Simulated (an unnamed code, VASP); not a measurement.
One calculation of B2C, two programs

```xyz
12
Lattice="2.7537 -0.0017 -0.0813 0.0028 -5.5420 0.1777 -1.2012 1.5783 -6.0177" Properties=species:S:1:pos:R:3 pbc="T T T"
B    -0.2449   -4.0716   -0.5775
B    -0.2791   -1.3250   -0.6009
B     0.0837   -3.3762   -5.2951
B     0.1158   -1.4143   -5.1631
B     1.7471   -4.1222   -2.2692
B     1.7126   -1.3755   -2.2922
B     0.1508   -2.4534   -3.7243
B     0.1829   -0.4925   -3.5927
C    -0.0700   -2.6649    0.1130
C    -0.1048    0.0741    0.0365
C     1.5378   -2.7821   -2.9831
C     1.5697    0.0208   -3.0841
```

Change from the starting cell: cell x2, atoms moved at random (sigma 0.1 Å) and cell strained at random (1.5 %), then relaxed without symmetry.

Alike in both runs: functional PBE; k mesh 8 × 4 × 8; occupations gaussian, width 0.2 eV; no spin polarisation.

The unnamed code relaxed the structure, and its values are those at the end. VASP's run is a single point on that final structure, the one shown.

|  | VASP | unnamed code |
| --- | --- | --- |
| version | VASP 6.6.1 | unnamed code |
| potentials or method | VASP PAW PBE potentials, release 64 (B, C) | scalar-relativistic, plane waves, PAW |
| plane-wave cutoff (eV) | 520 | 420 |
| valence electrons in the cell | 40 | 40 |

|  | VASP | unnamed code | unnamed code less VASP |
| --- | --- | --- | --- |
| gap on the k mesh at the Fermi level (eV) | none | none | - |
| pressure (GPa) | 0.2 | 0.0 | -0.16 |
| rms of the force components (eV/Å) | 0.014 | 0.008 | -0.0055 |

A gap of «none» marks a metal or a gap that the smearing closes. The functional is the same, so the differences come from potentials, cutoffs and numerics.

How long it took:

|  | unnamed code | VASP |
| --- | --- | --- |
| wall time | 7.4 min | not given |
| run on | 1 thread | 1 core |
| processor | Intel Xeon at 2.7 GHz | AMD EPYC 9R45 (Zen 5) |
| launch command | `dft run input.yaml --threads 1 --pin off --max-ram 2560MiB --backend cpu --events-out ev --progress --plain --runs-dir out` | `mpirun -np 1 vasp_std > vasp.out` |

Each run was timed once on a host shared with other jobs, which can slow it. The unnamed code's time covers its whole relaxation, of 14 steps. The unnamed code was a development build.
